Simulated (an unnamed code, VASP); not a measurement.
**Two plane-wave programs on GaN**

```
CELL_PARAMETERS angstrom
2.63180 0.00000 0.00000
-1.31590 2.27920 0.00000
0.00000 0.00000 4.37591
ATOMIC_POSITIONS crystal
Ga 0.00000 0.00000 0.50000
N 0.66667 0.33333 0.00000
```

Change from the starting cell: species swapped into the AgPd type (P-6m2, No. 187).

Alike in both runs: task relaxation of cell and atoms; functional PBE; k mesh 6 × 6 × 4; occupations gaussian, width 0.1 eV; no spin polarisation.

|  | VASP | unnamed code |
| --- | --- | --- |
| version | VASP 6.6.1 | unnamed code |
| potentials or method | VASP PAW PBE potentials, release 64 (Ga_d, N), cutoff 600 eV | scalar-relativistic, plane waves, PAW |
| valence electrons in the cell | 18 | 18 |

VASP gave:

- gap on the k mesh at the Fermi level, each at its own relaxed structure (eV): none
- relaxed volume (Å³/atom): 10.48
- relaxed length of the cell vector where the two differ most in proportion (Å): 2.678

Problem. Estimate the unnamed code's values.

Solution. gap on the k mesh at the Fermi level, each at its own relaxed structure (eV): none; relaxed volume (Å³/atom): 10.44; relaxed length of the cell vector where the two differ most in proportion (Å): 2.675.

A gap of «none» marks a metal or a gap that the smearing closes.

The k mesh is coarse, so the values compare programs but aren't converged. Noted on VASP's run: the volume moved by over 15 %.

Cost of the runs:

- unnamed code: 26 s of wall time on 1 thread of an Intel Xeon Platinum 8488C (Sapphire Rapids), started by `dft run input.yaml --threads 1 --pin off --max-ram 2048MiB --backend cpu --events-out ev --progress --plain --runs-dir out`.

Each time is that of a single run on a shared host, so it is rough. The unnamed code's time covers its whole relaxation, of 16 steps. The unnamed code was a development build.
